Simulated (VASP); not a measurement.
Here is a VASP 6.6.1 calculation.

INCAR

```
PREC = Accurate
ENCUT = 520
EDIFF = 1E-8
ISMEAR = -1
SIGMA = 0.15
LREAL = False
LASPH = True
NELM = 100
ALGO = Normal
ISIF = 2
LWAVE = False
LCHARG = False
GGA = PE
IBRION = 8
NSW = 1
```

KPOINTS

```
Automatic mesh
0
Gamma
  21 21 20
```

Contents of POSCAR:

```
TaN
1.0
    2.9504577409      0.0000000000      0.0000000000
   -1.4752288704      2.5551713564      0.0000000000
    0.0000000000      0.0000000000      2.8973744593
Ta N
1 1
Direct
    0.3333333333      0.6666666667      0.5000000000
    0.0000000000      0.0000000000      0.0000000000
```

Potentials or basis: VASP PAW PBE potentials, release 64 (Ta_pv, N).

Command:

```sh
$ cat potpaw_PBE.64/Ta_pv/POTCAR potpaw_PBE.64/N/POTCAR > POTCAR
$ mpirun -np 1 vasp_std > vasp.out
```

(1) What does it give for the highest phonon frequency at Γ?

Answers

(1) 532 cm⁻¹.

Timing: the PBE phonon run behind this took 23 min of wall time on one MPI rank of Intel Xeon 6975P-C. The host was shared with other jobs, which can slow a run.
